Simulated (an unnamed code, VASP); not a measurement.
**Two plane-wave programs on Ta2H3**

Contents of INCAR:

```
PREC = Accurate ; ENCUT = 600
EDIFF = 1E-7 ; ISMEAR = 0
SIGMA = 0.1 ; LREAL = False
LASPH = True ; NELM = 80
ALGO = Normal ; ISIF = 3
LWAVE = False ; LCHARG = False
GGA = PE ; IBRION = 2
NSW = 90 ; EDIFFG = -0.04
```

File KPOINTS:

```
Automatic mesh
0
Gamma
  6 6 4
```

POSCAR

```
Ta2H3
1.0
    3.5856031300      0.0000000000      0.0000000000
   -1.7928015700      3.1052234000      0.0000000000
    0.0000000000      0.0000000000      6.1971733100
Ta H
2 3
Direct
    0.0000000000      0.0000000000      0.2756286800
    0.0000000000      0.0000000000      0.7243713200
    0.0000000000      0.0000000000      0.5000000000
    0.3333333300      0.6666666700      0.0000000000
    0.6666666700      0.3333333300      0.0000000000
```

Input for the unnamed code:

```yaml
crystal:
  lattice:
    - [3.58560313, 0.0, 0.0]
    - [-1.79280157, 3.1052234, 0.0]
    - [0.0, 0.0, 6.19717331]
  atoms:
    - { symbol: Ta, position: [0.0, 0.0, 0.27562868] }
    - { symbol: Ta, position: [0.0, 0.0, 0.72437132] }
    - { symbol: H, position: [0.0, 0.0, 0.5] }
    - { symbol: H, position: [0.33333333, 0.66666667, 0.0] }
    - { symbol: H, position: [0.66666667, 0.33333333, 0.0] }
basis:
  ecutwfc: 420
kpoints:
  mp_grid: { grid: [6, 6, 4] }
hamiltonian:
  xc: pbe
scf:
  occupations: { method: gaussian, width: 0.1 }
  lower_state_search: "off"
output:
  forces: true
  stress: true
  eigenvalues: true
relax:
  adjacent_minimum: "off"
  f_tol: 0.04
  max_steps: 70
  cell: { stress_tol: 0.4 }
```

Alike in both runs: task relaxation of cell and atoms; functional PBE; k mesh 6 × 6 × 4; occupations gaussian, width 0.1 eV; no spin polarisation.

|  | VASP | unnamed code |
| --- | --- | --- |
| version | VASP 6.6.1 | unnamed code |
| potentials or method | VASP PAW PBE potentials, release 64 (Ta_pv, H), cutoff 600 eV | scalar-relativistic, plane waves, PAW |
| valence electrons in the cell | 25 | 29 |

```tsv
	VASP	unnamed code	unnamed code less VASP
gap on the k mesh at the Fermi level, each at its own relaxed structure (eV)	none	none	-
relaxed volume (Å³/atom)	10.05	9.82	-0.229
relaxed cell length with the largest relative difference (Å)	6.548	6.748	+0.2003
```

A gap of «none» marks a metal or a gap that the smearing closes. VASP's potentials hold 25 valence electrons a cell and the unnamed code's 29, so a difference there can come from the potentials and not from the codes.

Neither program's run includes spin-orbit coupling. Noted on VASP's run: the volume moved by over 15 %.

Time and hardware:

- unnamed code: 23 s of wall time on 1 thread of an Arm Neoverse V1, started by `dft run input.yaml --threads 1 --pin off --max-ram 2560MiB --backend cpu --events-out ev --progress --plain --runs-dir out`.

Each run was timed once on a host shared with other jobs, which can slow it. The unnamed code's time covers its whole relaxation, of 12 steps. The unnamed code was a development build.
